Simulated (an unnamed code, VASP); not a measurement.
One calculation of TaRh3N4, two programs

```
Ta Rh N
1.0
     4.64813    0.00000    0.00000
     0.00000    4.64813    0.00000
     0.00000    0.00000    4.64813
Ta Rh N
1 3 4
Direct
  0.50000 0.50000 0.50000
  0.00000 0.00000 0.50000
  0.00000 0.50000 0.00000
  0.50000 0.00000 0.00000
  0.74703 0.74703 0.25297
  0.74703 0.25297 0.74703
  0.25297 0.74703 0.74703
  0.25297 0.25297 0.25297
```

Change from the starting cell: species swapped into the MgZn3S4 type (P-43m, No. 215).

Alike in both runs: functional PBE; k mesh 3 × 3 × 3; occupations gaussian, width 0.15 eV; collinear spin.

The unnamed code relaxed the structure, and its values are those at the end. VASP's run is a single point on that final structure, the one shown.

|  | VASP | unnamed code |
| --- | --- | --- |
| version | VASP 6.6.1 | unnamed code |
| potentials or method | VASP PAW PBE potentials, release 64 (Ta_pv, Rh_pv, N) | scalar-relativistic, plane waves, PAW |
| plane-wave cutoff (eV) | 520 | 420 |
| valence electrons in the cell | 76 | 84 |

```tsv
	VASP	unnamed code	unnamed code less VASP
gap on the k mesh at the Fermi level (eV)	none	none	-
pressure (GPa)	0.2	0.0	-0.24
rms of the force components (eV/Å)	0.024	0.001	-0.0232
net moment per atom (μB)	0.01	0.00	-0.004
```

A gap of «none» marks a metal or a gap that the smearing closes. The functional is the same, so the differences come from potentials, cutoffs and numerics. VASP's potentials hold 76 valence electrons a cell and the unnamed code's 84, so a difference there can come from the potentials and not from the codes. The unnamed code's warnings: seeded moment not kept.

The k mesh is coarse, so the values compare programs but aren't converged. Neither program's run includes spin-orbit coupling.

Cost of the runs:

- unnamed code: 11 s of wall time on 1 thread of an AMD EPYC 9R45 (Zen 5), started by `dft run input.yaml --threads 1 --pin off --max-ram 2560MiB --backend cpu --events-out ev --progress --plain --runs-dir out`.

Each time is that of a single run on a host shared with other jobs, which can slow it. The unnamed code's time covers its whole relaxation, of 5 steps. The unnamed code was a development build.
